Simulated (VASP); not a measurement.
Runs of VASP 6.6.1 on Os3Br. The structure is that of space group Pm-3m (No. 221), or close to it. The cells are those of the table. 

| task | spin | cell | k mesh | cutoff (eV) | gap on the mesh (eV) | pressure (GPa) | relaxed volume (Å³/atom) |
| --- | --- | --- | --- | --- | --- | --- | --- |
| single point | off | a = 3.952 Å, 4 atoms | 4 × 4 × 4 | 520 | none | 0.2 | - |
| single point | off | a = 3.953 Å, 4 atoms | 12 × 12 × 12 | 520 | none | 0.3 | - |
| relaxation of cell and atoms | off | relaxed from a = 4.082 Å, 4 atoms | 4 × 4 × 4 | 600 | none | 0.0 | (a) |
| single point | collinear | a = 4.082 Å, 4 atoms | 4 × 4 × 4 | 600 | none | -18.3 | - |
| relaxation of cell and atoms | off | relaxed from a = 3.952 Å, 4 atoms | 12 × 12 × 12 | 600 | none | 0.0 | (b) |

Alike in all rows: level PBE; potentials or basis VASP PAW PBE potentials, release 64 (Os, Br); smearing gaussian 0.1 eV.

Task: Fill in the values left out.

Result: (a) 15.45; (b) 15.46.

Caveats: some runs use coarse meshes; spin-orbit coupling is left out, which moves the levels of the heavy elements.

A k mesh can miss the band edges, and the runs leave out spin-orbit coupling on Br, Os.

A gap of «none» marks levels without a gap at the run's occupations.

Wall times with 4 atoms in the input: PBE single point (3 runs), 10 to 58 s each; PBE cell relaxation (2 runs), 47 s to 2.2 min each. They ran on one MPI rank of Intel Xeon 6975P-C (Granite Rapids) or Intel Xeon 8481C. Launch command: `mpirun -np 1 vasp_std > vasp.out`. This isn't a like-for-like benchmark. The hosts were shared, so the times are rough.
